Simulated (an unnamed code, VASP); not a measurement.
**Two plane-wave programs on Ag**

The input INCAR:

```
ALGO     = Fast           # electronic algorithm
EDIFF    = 1E-7           # SCF threshold, eV
ENCUT    = 520            # plane-wave cutoff, eV
ISIF     = 2              # what is computed and relaxed
ISMEAR   = -1             # smearing method
LASPH    = T              # aspherical terms in the spheres
LCHARG   = F              # write CHGCAR
LREAL    = F              # projectors in reciprocal space
LWAVE    = F              # write WAVECAR
NBANDS   = 24             # bands
NELM     = 60             # most SCF steps
PREC     = Accurate       # precision mode
SIGMA    = 0.05           # smearing width, eV
```

KPOINTS

```
k-points
0
Gamma
  10 10 10
```

File POSCAR:

```
Ag
1.0
    1.4631606428      0.8447561911      7.1562951873
   -1.4631606428      0.8447561911      7.1562951873
    0.0000000000     -1.6895123820      7.1562951873
Ag
3
Direct
    0.2222810000      0.2222810000      0.2222810000
    0.7777190000      0.7777190000      0.7777190000
    0.0000000000      0.0000000000      0.0000000000
```

The input input.yaml:

```yaml
crystal:
  lattice:
    - [1.4631606428, 0.8447561911, 7.1562951873]
    - [-1.4631606428, 0.8447561911, 7.1562951873]
    - [0.0, -1.689512382, 7.1562951873]
  atoms:
    - { symbol: Ag, position: [0.222281, 0.222281, 0.222281] }
    - { symbol: Ag, position: [0.777719, 0.777719, 0.777719] }
    - { symbol: Ag, position: [0.0, 0.0, 0.0] }
hamiltonian:
  xc: lda
  pseudopotentials: { kind: paw }
kpoints:
  mp_grid: { grid: [10, 10, 10] }
scf:
  occupations: { method: fermi_dirac, width: 0.05 }
output:
  forces: true
  stress: true
  eigenvalues: true
```

Alike in both runs: task single point; functional LDA; k mesh 10 × 10 × 10; occupations fermi-dirac, width 0.05 eV; no spin polarisation.

|  | VASP | unnamed code |
| --- | --- | --- |
| version | VASP 6.6.1 | unnamed code |
| potentials or method | VASP PAW LDA potentials, release 64 (Ag) | unnamed-code PAW |
| plane-wave cutoff (eV) | 520 | 420 |
| valence electrons in the cell | 33 | 57 |

The unnamed code gave:

| Quantity | Value |
| --- | --- |
| gap on the k mesh at the Fermi level (eV) | none |
| pressure (GPa) | -10.0 |
| traceless stress, the component that is largest in VASP (GPa) | -0.37 |

Task: What did VASP give for the same quantities?

Result: gap on the k mesh at the Fermi level (eV): none; pressure (GPa): -9.9; traceless stress, the component that is largest in VASP (GPa): -0.37.

LDA's correlation is that of Perdew and Zunger in VASP and of Perdew and Wang (1992) in the unnamed code. A gap of «none» marks a metal or a gap that the smearing closes. VASP's potentials hold 33 valence electrons a cell and the unnamed code's 57, so a difference there can come from the potentials and not from the codes.

Run times:

|  | VASP | unnamed code |
| --- | --- | --- |
| wall time | not given | 3.9 s |
| run on | 1 core | 2 threads |
| processor | Intel Xeon 6975P-C (Granite Rapids) | AMD EPYC 7R13 (Zen 3) |
| launch command | `mpirun -np 1 vasp_std > vasp.out` | `dft run input.yaml --threads 2 --pin off --max-ram 5632MiB --backend cpu --events-out ev --progress --plain --runs-dir out` |

Each run was timed once on a shared host, so it is rough. A run may also have computed things that aren't shown. The unnamed code was a development build. These times show the scale of the cost.
